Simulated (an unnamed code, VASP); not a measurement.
Ta2N: VASP beside the unnamed code

File INCAR:

```
ALGO = Normal
EDIFF = 1E-7
ENCUT = 520
GGA = CA
ISIF = 2
ISMEAR = 0
LASPH = True
LCHARG = False
LREAL = False
LWAVE = False
NBANDS = 20
NELM = 100
PREC = Accurate
SIGMA = 0.15
```

KPOINTS

```
k-points
0
Gamma
  18 18 10
```

POSCAR

```
Ta2N
1.0
    2.8993836059      0.0000000000      0.0000000000
   -1.4496918030      2.5109398580      0.0000000000
    0.0000000000      0.0000000000      4.9115558284
Ta N
2 1
Direct
    0.6666666667      0.3333333333      0.7466885012
    0.3333333333      0.6666666667      0.2533114988
    0.0000000000      0.0000000000      0.0000000000
```

Input for the unnamed code:

```yaml
crystal:
  lattice:
    - [2.8993836059, 0.0, 0.0]
    - [-1.449691803, 2.510939858, 0.0]
    - [0.0, 0.0, 4.9115558284]
  atoms:
    - { symbol: Ta, position: [0.6666666667, 0.3333333333, 0.7466885012] }
    - { symbol: Ta, position: [0.3333333333, 0.6666666667, 0.2533114988] }
    - { symbol: "N", position: [0.0, 0.0, 0.0] }
basis:
  ecutwfc: 520.0
kpoints:
  mp_grid: { grid: [18, 18, 10] }
hamiltonian:
  xc: lda
  pseudopotentials: { kind: paw, paw: { folder: soft_1 } }
scf:
  occupations: { method: gaussian, width: 0.15 }
output:
  forces: true
  stress: true
  eigenvalues: true
```

Alike in both runs: task single point; functional LDA; k mesh 18 × 18 × 10; occupations gaussian, width 0.15 eV; no spin polarisation.

|  | VASP | unnamed code |
| --- | --- | --- |
| version | VASP 6.6.1 | unnamed code |
| potentials or method | VASP PAW LDA potentials, release 64 (Ta_pv, N) | scalar-relativistic, plane waves, PAW |
| plane-wave cutoff (eV) | 520 | 520 |
| valence electrons in the cell | 27 | 31 |

```tsv
	VASP	unnamed code	unnamed code less VASP
gap on the k mesh at the Fermi level (eV)	none	none	-
rms of the force components (eV/Å)	0.719	0.686	-0.0339
```

The unnamed code warns that its potentials were made for another functional, while VASP's fit it. LDA's correlation is that of Perdew and Zunger in VASP and of Perdew and Wang (1992) in the unnamed code. Atom by atom the forces differ by 0.034 eV/Å (rms over components). A gap of «none» marks a metal or a gap that the smearing closes. VASP's potentials hold 27 valence electrons a cell and the unnamed code's 31, so a difference there can come from the potentials and not from the codes.

Spin-orbit coupling is off throughout.

Cost of the runs:

- unnamed code: 17 s of wall time on 2 threads of an Arm Neoverse N1, started by `dft run input.yaml --threads 2 --pin off --max-ram 4096MiB --backend cpu --events-out ev --progress --plain --runs-dir out`.

Each time is that of a single run on a host shared with other jobs, which can slow it. A time includes anything else that the run computed. The unnamed code was a development build. These times show the scale of the cost.
